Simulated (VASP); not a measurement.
Write the native input for VASP 6.6.1 that does the following.

```
Task                   : relaxation of cell and atoms
Functional             : PBEsol
Potentials or basis    : VASP PAW PBE potentials, release 64 (Cl)
Cutoff                 : 500 eV
k mesh                 : 12 × 12 × 10
Occupations            : gaussian, width 0.1 eV
Spin                   : no spin polarisation
Dipole correction      : no
Further INCAR settings : ALGO = Normal; EDIFF = 1e-07; IBRION = 2; EDIFFG = -0.01; NSW = 100; ISIF = 3
```

The structure of Cl lies in POSCAR:

```
Cl
1.0
    4.4579584034      0.0000000000      0.0000000000
   -2.2289792017      3.8607052264      0.0000000000
    0.0000000000      0.0000000000      5.0577030382
Cl
3
Direct
    0.2254000000      0.0000000000      0.3333333333
    0.0000000000      0.2254000000      0.6666666667
    0.7746000000      0.7746000000      0.0000000000
```

These files were run (other wordings do the same):

INCAR

```
SYSTEM = Cl
PREC = Accurate
ENCUT = 500
EDIFF = 1E-7
ISMEAR = 0
SIGMA = 0.1
LREAL = .False.
LASPH = .True.
NELM = 120
ALGO = Normal
ISIF = 3
LWAVE = .False.
LCHARG = .False.
GGA = PS
IBRION = 2
NSW = 100
EDIFFG = -0.01
GGA_COMPAT = .False.
NELMIN = 4
```

KPOINTS

```
regular mesh
0
Gamma
  12 12 10
  0 0 0
```

Potentials or basis: VASP PAW PBE potentials, release 64 (Cl).

Run with:

```console
$ cat potpaw_PBE.64/Cl/POTCAR > POTCAR
$ mpirun -np 1 vasp_std > vasp.out
```

It gave:

The relaxed volume is 31.67 Å³/atom, the relaxed cell is a = 4.094 Å, b = 4.094 Å, c = 6.545 Å, α = 90.00°, β = 90.00°, γ = 120.00° and the space group after relaxing (to 0.1 Å) is P3_121 (No. 152). The pressure after relaxing is 0.0 GPa. The band gap on the k mesh is zero (an odd number of electrons rules out a gap without spin polarisation).

Caveat: a cell axis changed by over 15 % at a fixed basis, so the end point is rough; the PAW data sets were made with another functional, which shifts forces and pressure a little; this functional lacks dispersion, which binds layers or chains, so the pressure and a relaxed spacing across them are unreliable; an odd number of electrons without spin polarisation forces a metal; a magnetic or distorted state may lie lower.

Wall time 97 min on 1 thread of Oxide Virtual Turin-like Processor, on a shared host, peak memory 0.28 GiB.
